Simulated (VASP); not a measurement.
Wanted: the native input for a VASP 6.6.1 run.

```
Task                   : single point
Functional             : PBE
Potentials or basis    : VASP PAW PBE potentials, release 64 (Mg)
Cutoff                 : 520 eV
k mesh                 : 4 × 4 × 4
Occupations            : gaussian, width 0.1 eV
Spin                   : no spin polarisation
Dipole correction      : no
Further INCAR settings : ALGO = Normal; EDIFF = 1e-06; NBANDS = 34
```

The structure of Mg (a cell with a defect) lies in POSCAR:

```
Mg
1.0
    4.5221932693      2.2610966347      6.7832899040
    4.5221932693     -2.2610966347     -6.7832899040
   -4.5221932693      6.7832899040     -2.2610966347
Mg
19
Direct
    0.6500436458      0.9486080635      0.0986516881
    0.2486081052      0.7499563813      0.4985644057
    0.1485047763      0.4500305004      0.0985351960
    0.5999999864      0.8000000187      0.4000000646
    0.5022121932      0.4996805013     -0.0003099381
    0.9499696152      0.8485047789      0.2984743729
    0.1977878756      0.6003195437      0.8003098905
    0.1000000162      0.3000000485      0.4000000646
    0.5514952483      0.6499696331      0.7014648006
    0.0000096413     -0.0025220505     -0.0003099381
    0.4513919637      0.3500436637      0.3014355466
    0.9003195258      0.7000095997      0.6025316561
    0.7996805498      0.3999904233      0.1974683404
    0.0499563125      0.1513918710      0.7013482642
    0.4025220267      0.2022121005      0.6025316561
    1.2974779605      0.8977878782      1.1974683693
    0.7500304604      0.2514952441      0.5015256237
    0.3499999681      0.0499999638      0.9000000127
    0.6999903833      0.1025220225      0.8003099347
```

One way to write it, as run:

INCAR

```
PREC = Accurate
ENCUT = 520
EDIFF = 1E-6
ISMEAR = 0
SIGMA = 0.1
LREAL = F
LASPH = T
NELM = 120
ALGO = Normal
ISIF = 2
LWAVE = F
LCHARG = F
GGA = PE
NBANDS = 34
GGA_COMPAT = F
```

KPOINTS

```
regular mesh
0
Gamma
  4 4 4
```

Potentials or basis: VASP PAW PBE potentials, release 64 (Mg).

The run is started by

```sh
$ cat potpaw_PBE.64/Mg/POTCAR > POTCAR
$ mpirun -np 1 vasp_std > vasp.out
```

It gave:

```
Pressure               : -0.6 GPa
Largest force          : 0.012 eV/Å
Band gap on the k mesh : zero (bands 19 and 20 overlap by 1.31 eV)
```

Wall time 5.8 min on 1 thread of Oxide Virtual Turin-like Processor, with other jobs on the host, peak memory 0.58 GiB.
